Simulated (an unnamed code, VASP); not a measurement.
## Two plane-wave programs on In4O

```
In O
1.0
     4.35932    0.00000    0.00000
     0.00000    4.35932    0.00000
     0.00000    0.00000    6.50541
In O
4 1
Cartesian
  0.0000 2.1797 4.9038
  2.1797 0.0000 4.9038
  0.0000 2.1797 1.6016
  2.1797 0.0000 1.6016
  0.0000 0.0000 0.0000
```

Alike in both runs: functional PBE; k mesh 4 × 4 × 4; occupations gaussian, width 0.1 eV; no spin polarisation.

The unnamed code relaxed the structure, and its values are those at the end. VASP's run is a single point on that final structure, the one shown.

```csv
,VASP,unnamed code
version,VASP 6.6.1,unnamed code
potentials or method,"VASP PAW PBE potentials, release 64 (In_d, O)","scalar-relativistic, plane waves, PAW"
plane-wave cutoff (eV),520,420
valence electrons in the cell,58,58
```

VASP gave:

```
gap on the k mesh at the Fermi level (eV) : none
pressure (GPa)                            : 0.1
rms of the force components (eV/Å)        : 0.004
```

Question: Which values does the unnamed code return?

Answer: gap on the k mesh at the Fermi level (eV): none; pressure (GPa): 0.2; rms of the force components (eV/Å): 0.007.

A gap of «none» marks a metal or a gap that the smearing closes. With one functional, cell and mesh, what is left measures potentials, basis and numerics.

The k mesh is coarse, so the values compare programs but aren't converged.

Cost of the runs:

|  | unnamed code | VASP |
| --- | --- | --- |
| wall time | 31 s | not given |
| run on | 1 thread | 1 core |
| processor | Intel Xeon at 2.5 GHz (Skylake/Cascade Lake) | Intel Xeon 6975P-C (Granite Rapids) |
| launch command | `dft run input.yaml --threads 1 --pin off --max-ram 2560MiB --backend cpu --events-out ev --progress --plain --runs-dir out` | `mpirun -np 1 vasp_std > vasp.out` |

Each time is that of a single run on a shared host, so it is rough. The unnamed code's time covers its whole relaxation, of 3 steps. The unnamed code was a development build.
